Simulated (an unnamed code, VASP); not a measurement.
# Two plane-wave programs on Rh

File POSCAR:

```
Rh
1.0
    0.0000000000      1.9063038750      1.9063038750
    1.9015500000      0.0047538750      1.9015500000
    1.9015500000      1.9015500000      0.0047538750
Rh
1
Direct
    0.0000000000      0.0000000000      0.0000000000
```

Contents of INCAR.step1:

```
SYSTEM = Rh
  PREC = Accurate
  ENCUT = 520
  ISMEAR = 0
  SIGMA = 0.15
  LREAL = .FALSE.
  LASPH = .TRUE.
  NELM = 100
  NBANDS = 14
  GGA = PE
  ALGO = Normal
  EDIFF = 1E-4
  LWAVE = .TRUE.
  LCHARG = .FALSE.
```

The input INCAR.step2:

```
SYSTEM = Rh
  PREC = Accurate
  ENCUT = 520
  EDIFF = 1E-7
  ISMEAR = 0
  SIGMA = 0.15
  LREAL = .FALSE.
  LASPH = .TRUE.
  NELM = 100
  ALGO = Normal
  ISIF = 2
  LWAVE = .FALSE.
  LCHARG = .FALSE.
  METAGGA = R2SCAN
  LMIXTAU = .TRUE.
  NBANDS = 14
  ISTART = 1
```

Contents of KPOINTS:

```
regular mesh
0
G
  22 22 22
  0 0 0
```

Input for the unnamed code:

```yaml
crystal:
  lattice:
    - [0.0, 1.906303875, 1.906303875]
    - [1.90155, 0.004753875, 1.90155]
    - [1.90155, 1.90155, 0.004753875]
  atoms:
    - { symbol: Rh, position: [0.0, 0.0, 0.0] }
basis:
  ecutwfc: 500
kpoints:
  mp_grid: { grid: [22, 22, 22] }
hamiltonian:
  xc: r2scan
scf:
  occupations: { method: gaussian, width: 0.15 }
output:
  forces: true
  stress: true
  eigenvalues: true
```

Change from the starting cell: strain +0.0050 x Voigt [0, 0, 0, 1, 0, 0], atoms carried along.

Alike in both runs: task single point; functional r2SCAN; k mesh 22 × 22 × 22; occupations gaussian, width 0.15 eV; no spin polarisation.

```csv
,VASP,unnamed code
version,VASP 6.6.1,unnamed code
potentials or method,"VASP PAW PBE potentials, release 64 (Rh_pv)","scalar-relativistic, plane waves, PAW"
plane-wave cutoff (eV),520,500
valence electrons in the cell,15,17
```

The unnamed code gave:

- gap on the k mesh at the Fermi level (eV): none
- pressure (GPa): -0.6
- traceless stress, the component that is largest in VASP (GPa): -0.99

**Question.** Estimate VASP's values.

**Answer.** gap on the k mesh at the Fermi level (eV): none; pressure (GPa): 0.6; traceless stress, the component that is largest in VASP (GPa): -1.01.

VASP's potentials were made for PBE, not for r2SCAN. A gap of «none» marks a metal or a gap that the smearing closes. VASP's potentials hold 15 valence electrons a cell and the unnamed code's 17, so a difference there can come from the potentials and not from the codes.

How long it took:

- unnamed code: 39 s of wall time on 1 thread of an Arm Neoverse V1, started by `dft run input.yaml --threads 1 --pin off --max-ram 2560MiB --backend cpu --events-out ev --progress --plain --runs-dir out`.

Each time is that of a single run on a shared host, so it is rough. A time includes anything else that the run computed. The unnamed code was a development build.
